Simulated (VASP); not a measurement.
CsHS: single point with PBEsol

Crystal: CsHS.

```xyz
24
Lattice="8.4761 0.0000 0.0000 0.0000 8.4761 0.0000 0.0000 0.0000 9.3461" Properties=species:S:1:pos:R:3 pbc="T T T"
Cs    4.2926    0.2669    2.0861
Cs   -0.2449   -0.0570    2.2353
Cs   -0.0814   -0.4337    5.9591
Cs   -0.2632    4.3887    2.9909
Cs    0.3649    4.4250    7.6922
Cs    4.3738    4.5943    8.0710
Cs    4.4325    4.0183    2.4638
Cs    3.7744   -0.1682    6.0513
H     2.3735    1.6610    0.1879
H     3.6125    6.5633    3.9180
H     1.8886    6.2386   -0.6633
H     2.7602    4.4573    4.8996
H     5.2910    4.8301    5.0269
H     6.9920    2.0747   -1.2032
H     5.3902    2.6544    4.9713
H     6.0803    6.7455   -0.6255
S     6.6440    1.2869   -0.2226
S     2.0361    2.5382    1.3156
S     3.0235    3.1504    5.4500
S     6.5907    1.9281    4.6824
S     2.3913    6.3618    3.4049
S     5.9941    5.8974    5.0463
S     6.5389    5.7733    0.3441
S     2.1139    7.4455   -0.9939
```

- Program: VASP 6.6.1
- Task: single point
- Functional: PBEsol
- Potentials or basis: VASP PAW PBE potentials, release 64 (Cs_sv, H, S)
- Cutoff: 520 eV
- k mesh: 1 × 1 × 1
- Occupations: fermi-dirac, width 0.002 eV
- Spin: no spin polarisation

```
Pressure               : 1.4 GPa
Largest force          : 2.532 eV/Å
Band gap on the k mesh : 2.74 eV
```

Forces on the atoms (eV/Å):
```
Cs   0.262 -0.146 -0.263
Cs   0.188  0.067 -0.463
Cs  -0.296  0.140  0.316
Cs   0.184 -0.235 -0.084
Cs  -0.182 -0.567 -0.163
Cs  -0.704 -0.583 -0.551
Cs   0.730  0.155  0.189
Cs   0.875  0.724 -0.560
H   -0.643  1.149  1.474
H    0.534 -0.183  0.241
H   -0.331 -1.960  0.954
H    0.109 -1.166  0.435
H   -1.189 -1.899  0.142
H    0.247  0.751 -0.992
H    0.880 -0.699 -0.122
H    0.752 -1.002  1.330
S   -0.604 -0.695  0.663
S   -0.143 -1.371 -2.006
S   -0.372  1.017 -0.530
S   -0.999  0.476 -0.059
S   -0.837  0.253  0.035
S    1.229  2.206  0.176
S    0.169  1.748 -0.400
S    0.144  1.820  0.238
```

Stress tensor (GPa, compression positive):
```
 1.77  1.63  0.46
 1.63  1.57 -0.27
 0.46 -0.27  0.74
```

Levels at points of the mesh, in eV from the valence-band top:
```tsv
k point	band 60	band 61	band 62	band 63	band 64	band 65	band 66	band 67	band 68	band 69
(0.00, 0.00, 0.00)	-0.45	-0.31	-0.25	-0.13	0.00	2.74	3.43	3.63	3.75	3.90
```

Run time: 96 s on 1 thread of Intel(R) Xeon(R) Platinum 8259CL CPU @ 2.50GHz (Skylake/Cascade Lake), with other jobs on the host, peak memory 0.58 GiB.

Caveat: the k points lie up to 0.74 Å⁻¹ apart; the PAW data sets were made with another functional, which shifts forces and pressure a little; spin-orbit coupling is left out, which moves the levels of the heavy elements. A k mesh can miss the band edges.
